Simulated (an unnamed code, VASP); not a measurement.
**AlCu3 in VASP and in the unnamed code**

Contents of POSCAR:

```
AlCu3
1.0
    3.6418163350      0.0000000000      0.0000000000
    0.0000000000      3.6418163350      0.0000000000
    0.0000000000      0.0000000000      3.6418163350
Al Cu
1 3
Direct
    0.0411882386      0.0000000000      0.0000000000
    0.5000000000      0.5000000000      0.0000000000
    0.5000000000      0.0000000000      0.5000000000
    0.0000000000      0.5000000000      0.5000000000
```

INCAR.step1

```
SYSTEM = AlCu3
ALGO = Normal
EDIFF = 1E-4
ENCUT = 520
GGA = PE
ISMEAR = 0
LASPH = .TRUE.
LCHARG = .FALSE.
LREAL = .FALSE.
LWAVE = .TRUE.
NBANDS = 26
NELM = 100
PREC = Accurate
SIGMA = 0.15
```

INCAR.step2

```
SYSTEM = AlCu3
ALGO = Normal
EDIFF = 1E-6
ENCUT = 520
ISIF = 2
ISMEAR = 0
ISTART = 1
LASPH = .TRUE.
LCHARG = .TRUE.
LELF = .TRUE.
LMIXTAU = .TRUE.
LREAL = .FALSE.
LVHAR = .TRUE.
LWAVE = .FALSE.
METAGGA = R2SCAN
NBANDS = 26
NELM = 100
PREC = Accurate
SIGMA = 0.15
```

KPOINTS

```
k-points
0
G
  14 14 14
  0 0 0
```

Input for the unnamed code:

```yaml
crystal:
  lattice:
    - [3.641816335, 0.0, 0.0]
    - [0.0, 3.641816335, 0.0]
    - [0.0, 0.0, 3.641816335]
  atoms:
    - { symbol: Al, position: [0.0411882386, 0.0, 0.0] }
    - { symbol: Cu, position: [0.5, 0.5, 0.0] }
    - { symbol: Cu, position: [0.5, 0.0, 0.5] }
    - { symbol: Cu, position: [0.0, 0.5, 0.5] }
basis:
  ecutwfc: 500
kpoints:
  mp_grid: { grid: [14, 14, 14] }
hamiltonian:
  xc: r2scan
scf:
  occupations: { method: gaussian, width: 0.15 }
output:
  forces: true
  stress: true
  eigenvalues: true
```

Alike in both runs: task single point; functional r2SCAN; k mesh 14 × 14 × 14; occupations gaussian, width 0.15 eV; no spin polarisation.

|  | VASP | unnamed code |
| --- | --- | --- |
| version | VASP 6.6.1 | unnamed code |
| potentials or method | VASP PAW PBE potentials, release 64 (Al, Cu) | scalar-relativistic, plane waves, PAW |
| plane-wave cutoff (eV) | 520 | 500 |
| valence electrons in the cell | 36 | 60 |

```tsv
	VASP	unnamed code	unnamed code less VASP
gap on the k mesh at the Fermi level (eV)	none	none	-
pressure (GPa)	1.2	0.9	-0.32
traceless stress, the component that is largest in VASP (GPa)	-0.12	-0.11	+0.009
rms of the force components (eV/Å)	0.393	0.392	-0.0008
```

VASP's potentials were made for PBE, not for r2SCAN. Atom by atom the forces differ by 0.001 eV/Å (rms over components). A gap of «none» marks a metal or a gap that the smearing closes. With one functional, cell and mesh, what is left measures potentials, basis and numerics. VASP's potentials hold 36 valence electrons a cell and the unnamed code's 60, so a difference there can come from the potentials and not from the codes.

Time and hardware:

|  | VASP | unnamed code |
| --- | --- | --- |
| wall time | not given | 102 s |
| run on | 1 core | 1 thread |
| processor | virtual AMD Turin | Arm Neoverse V2 |
| launch command | `mpirun -np 1 vasp_std > vasp.out` | `dft run input.yaml --threads 1 --pin off --max-ram 2560MiB --backend cpu --events-out ev --progress --plain --runs-dir out` |

Each time is that of a single run on a host shared with other jobs, which can slow it. A time includes anything else that the run computed. The unnamed code was a development build.
